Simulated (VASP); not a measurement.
Set up this calculation in VASP 6.6.1, as the native input.

```yaml
Task: relaxation of the atoms
Functional: PBEsol
Potentials_or_basis: VASP PAW PBE potentials, release 64 (Ga_d, As)
Cutoff: 450 eV
k_mesh: 9 × 9 × 9
Occupations: gaussian, width 0.02 eV
Spin: no spin polarisation
Dipole_correction: no
Further_INCAR_settings: ALGO = Normal; EDIFF = 1e-07; IBRION = 2; EDIFFG = -0.002; NSW = 60
```

The structure of GaAs lies in POSCAR:

```
GaAs
1.0
   -0.0276843468      2.8301291532      2.8301291532
    2.8301291532     -0.0276843468      2.8301291532
    2.8301291532      2.8301291532     -0.0276843468
Ga As
1 1
Direct
   -0.0007278227     -0.0007278227     -0.0007278227
    0.2507278227      0.2507278227      0.2507278227
```

This cell differs from its parent crystal: strained cell.

These files were run (other wordings do the same):

INCAR

```
  ALGO = Normal
  EDIFF = 1E-7
  EDIFFG = -0.002
  ENCUT = 450
  GGA = PS
  GGA_COMPAT = False
  IBRION = 2
  ISIF = 2
  ISMEAR = 0
  LASPH = True
  LCHARG = False
  LREAL = False
  LWAVE = False
  NELM = 120
  NELMIN = 4
  NSW = 60
  PREC = Accurate
  SIGMA = 0.02
```

KPOINTS

```
k-points
0
Gamma
  9 9 9
```

Potentials or basis: VASP PAW PBE potentials, release 64 (Ga_d, As).

Launch:

```bash
$ cat potpaw_PBE.64/Ga_d/POTCAR potpaw_PBE.64/As/POTCAR > POTCAR
$ mpirun -np 1 vasp_std > vasp.out
```

Results of the run:

The energy gained by relaxing is 0.0 meV/atom, the ionic steps are 2 and the pressure after relaxing is -1.0 GPa. The band gap on the k mesh is 0.25 eV.

Caveat: the cell differs from its parent crystal (strained cell); semilocal functionals underestimate gaps, and a narrow one can read as zero; the PAW data sets were made with another functional, which shifts forces and pressure a little.

It took 71 s on 1 thread of Oxide Virtual Turin-like Processor, with other jobs on the host, peak memory 0.16 GiB.
